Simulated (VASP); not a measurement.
# Li (P1) in VASP: further runs, part 2 of 2

VASP 6.6.1. The steps go on from the part before.

## (3) Single point, PBE

INCAR reads:

```
PREC     = Accurate       # precision mode
ENCUT    = 520            # plane-wave cutoff, eV
EDIFF    = 1E-6           # SCF threshold, eV
ISMEAR   = -1             # smearing method
SIGMA    = 0.11           # smearing width, eV
LREAL    = Auto         
LASPH    = T              # aspherical terms in the spheres
NELM     = 100            # most SCF steps
ALGO     = Normal         # electronic algorithm
ISIF     = 2              # what is computed and relaxed
LWAVE    = F              # write WAVECAR
LCHARG   = T              # write CHGCAR
GGA      = PE             # functional
LELF     = T              # ELF
LVHAR    = T            
NBANDS   = 38             # bands
```

KPOINTS reads:

```
Automatic mesh
0
Gamma
  3 3 3
```

POSCAR reads:

```
Li
1.0
    6.9800000000      0.0000000000      0.0000000000
    0.0000000000      6.9800000000      0.0000000000
    0.0000000000      0.0000000000      6.9800000000
Li
16
Direct
    0.0528366762     -0.0916045845      0.0035386819
    0.5117621777     -0.0840114613     -0.0296848138
   -0.0219054441      0.5401575931     -0.0047851003
   -0.0240401146     -0.0067765043      0.6098280802
    0.1790257880      0.1642406877      0.2443266476
    0.4922922636      0.4127936963      0.0664326648
    0.4173209169     -0.0452148997      0.5902865330
    0.7153008596      0.1755300860      0.2985386819
    0.0454871060      0.5352578797      0.5029083095
    0.3078223496      0.7213467049      0.2409025788
    0.2062034384      0.2321489971      0.7975931232
    0.5416045845      0.4172492837      0.4901862464
    0.6849713467      0.7147564470      0.2891547278
    0.8093696275      0.2474498567      0.7259885387
    0.3505300860      0.6347421203      0.7900716332
    0.7584957020      0.7567478510      0.7184383954
```

Potentials or basis: VASP PAW PBE potentials, release 64 (Li_sv).

Command:

```
$ cat potpaw_PBE.64/Li_sv/POTCAR > POTCAR
$ mpirun -np 1 vasp_std > vasp.out
```

OUTCAR:

```text
PREC = Accurate
   ENCUT = 520
   EDIFF = 1E-6
   ISMEAR = -1
   LREAL = Auto
   LASPH = T
   NELM = 100
   ISIF = 2
   GGA = PE

 ion  position               nearest neighbor table
   1  0.053  0.908  0.004-
   2  0.512  0.916  0.970-  15 2.59
   3  0.978  0.540  0.995-
   4  0.976  0.993  0.610-  14 2.27  16 2.37
   5  0.179  0.164  0.244-
   6  0.492  0.413  0.066-
   7  0.417  0.955  0.590-
   8  0.715  0.176  0.299-  12 2.47
   9  0.045  0.535  0.503-
  10  0.308  0.721  0.241-
  11  0.206  0.232  0.798-
  12  0.542  0.417  0.490-   8 2.47
  13  0.685  0.715  0.289-
  14  0.809  0.247  0.726-   4 2.27
  15  0.351  0.635  0.790-   2 2.59
  16  0.758  0.757  0.718-   4 2.37

  LATTYP: Found a simple cubic cell.
 ALAT       =     6.9800000000

  Lattice vectors:

 A1 = (   6.9800000000,   0.0000000000,   0.0000000000)
 A2 = (   0.0000000000,   6.9800000000,   0.0000000000)
 A3 = (   0.0000000000,   0.0000000000,   6.9800000000)

Analysis of symmetry for initial positions (statically):
=====================================================================
 Subroutine PRICEL returns:
 Original cell was already a primitive cell.

 Routine SETGRP: Setting up the symmetry group for a
 simple cubic supercell.

 Subroutine GETGRP returns: Found  1 space group operations
 (whereof  1 operations were pure point group operations)
 out of a pool of 48 trial point group operations.

The static configuration has the point symmetry C_1 .

Analysis of symmetry for dynamics (positions and initial velocities):
[... 145 lines left out ...]
   IALGO  =     38    algorithm
   IMIX   =      4    mixing-type and parameters
     AMIX     =   0.40;   BMIX     =  1.00
     AMIX_MAG =   1.60;   BMIX_MAG =  1.00
  volume/ion in A,a.u.               =      21.25       143.43
  Fermi-wavevector in a.u.,A,eV,Ry     =   0.852380  1.610764  9.885331  0.726551
  Thomas-Fermi vector in A             =   1.968659
   LORBIT       =      0    0 simple, 1 ext, 2 COOP (PROOUT), +10 PAW based schemes
   GGA     = PE    functional components
   LHFCALC =     F    Hartree Fock is set to
   AEXX    =    0.0000 exact exchange contribution
   IVDW    =     0    specifies the selected vdW correction
   LEPSILON=     F    determine dielectric tensor
   LRPA    =     F    only Hartree local field effects (RPA)
 non-spin polarized calculation
  energy-cutoff  :      520.00
  volume of cell :      340.07
 maximum number of plane-waves:      9180
 NGX is ok and might be reduce to    54

 number of electron      47.9999997 magnetization

 Free energy of the ion-electron system (eV)
  ---------------------------------------------------
  ext. energy  EPLUGINS =         0.00000000
  ---------------------------------------------------
  free energy    TOTEN  =       -28.69795013 eV

  energy without entropy =      -28.40421357  energy(sigma->0) =      -28.55108185

 E-fermi :   0.4501     XC(G=0):  -6.9029

 val. band max:        0.4207538987   @ k =  -0.3333   0.0000   0.3333
 cond. band min:       0.4607552133   @ k =   0.0000  -0.3333   0.3333
 fundamental gap:      0.0400013145
 Fermi energy:         0.4501437338

 k-point     1 :       0.0000    0.0000    0.0000
  band No.  band energies     occupation
      1     -46.4435      2.00000
      2     -46.4345      2.00000
      3     -46.3665      2.00000
      4     -46.3185      2.00000
      5     -46.3030      2.00000
      6     -46.2816      2.00000
[... 535 lines left out ...]
     35       3.5327      0.00000
     36       4.0434      0.00000
 [bands above 36 left out]

------------------------ aborting loop because EDIFF is reached ----------------------------------------

  FORCE on cell =-STRESS in cart. coord.  units (eV):
  Direction    XX          YY          ZZ          XY          YZ          ZX
  --------------------------------------------------------------------------------------
  -------------------------------------------------------------------------------------
  Total       -0.4456477      1.7638607      0.4213322     -0.2248336      0.6831948      0.6436119
  in kB       -2.0995970      8.3101450      1.9850387     -1.0592674      3.2187618      3.0322734
  external PRESSURE =       2.7318622 kB  Pullay stress =       0.0000000 kB

 VOLUME and BASIS-vectors are now :
 -----------------------------------------------------------------------------
  energy-cutoff  :      520.00
  volume of cell :      340.07
      direct lattice vectors                 reciprocal lattice vectors
     6.980000000  0.000000000  0.000000000     0.143266476  0.000000000  0.000000000
     0.000000000  6.980000000  0.000000000     0.000000000  0.143266476  0.000000000
     0.000000000  0.000000000  6.980000000     0.000000000  0.000000000  0.143266476

 POSITION                                       TOTAL-FORCE (eV/Angst)
 -----------------------------------------------------------------------------------
      0.36880      6.34060      0.02470        -0.245197      0.112676     -0.190719
      3.57210      6.39360      6.77280         0.222241      0.667404      0.302439
      6.82710      3.77030      6.94660        -0.123177     -0.440223      0.192053
      6.81220      6.93270      4.25660         0.669446     -0.491750     -0.874407
      1.24960      1.14640      1.70540         0.184416      0.365179      0.335392
      3.43620      2.88130      0.46370         0.115712     -0.119840     -0.216456
[... 8 lines left out ...]
      2.44670      4.43050      5.51470        -0.412446     -0.130872     -0.156292
      5.29430      5.28210      5.01470        -0.347587     -0.595057      0.133521
 -----------------------------------------------------------------------------------
    total drift:                                0.009561     -0.003010     -0.000257

  FREE ENERGIE OF THE ION-ELECTRON SYSTEM (eV)
  ---------------------------------------------------
  free  energy   TOTEN  =       -28.6979501265 eV

  energy  without entropy=      -28.4042135742  energy(sigma->0) =      -28.55108185
```

stdout:

```text
POSCAR found type information on POSCAR Li
 POSCAR found :  1 types and      16 ions
 scaLAPACK will be used
 LDA part: xc-table for (Slater+PW92), standard interpolation
 POSCAR, INCAR and KPOINTS ok, starting setup
 FFT: planning ... GRIDC
 FFT: planning ... GRID_SOFT
 FFT: planning ... GRID
 WAVECAR not read
 entering main loop
```

Run time: 2.2 min. Hardware: 1 thread of AMD EPYC 9R45 (Zen 5), shared host; peak memory 0.37 GiB.

What came out:

| Property | Result |
| --- | --- |
| Free energy | -28.6980 eV |
| Largest force | 1.206 eV/Å |
| Band gap on the k mesh | zero (bands 24 and 25 overlap by 0.36 eV) |

Forces on the atoms (eV/Å):
```
Li  -0.245  0.113 -0.191
Li   0.222  0.667  0.302
Li  -0.123 -0.440  0.192
Li   0.669 -0.492 -0.874
Li   0.184  0.365  0.335
Li   0.116 -0.120 -0.216
Li   0.090  0.289 -0.529
Li   0.440 -0.500 -0.283
Li  -0.027 -0.175 -0.099
Li  -0.300 -0.055  0.277
Li   0.354  0.191  0.097
Li  -0.514  0.197  0.405
Li   0.549  0.202  0.017
Li  -0.656  0.483  0.590
Li  -0.412 -0.131 -0.156
Li  -0.348 -0.595  0.134
```

Caveat: the cutoff is under 1.25 times the usual one of these potentials, so pressure, stress and relaxed cells hold a basis-set (Pulay) error; the atoms stand as in a frame of molecular dynamics; forces of over 1 eV/Å act on the atoms, so gaps and moduli don't describe the material at rest.

The gap in the log of VASP goes by the Fermi energy; the results here count the filled bands.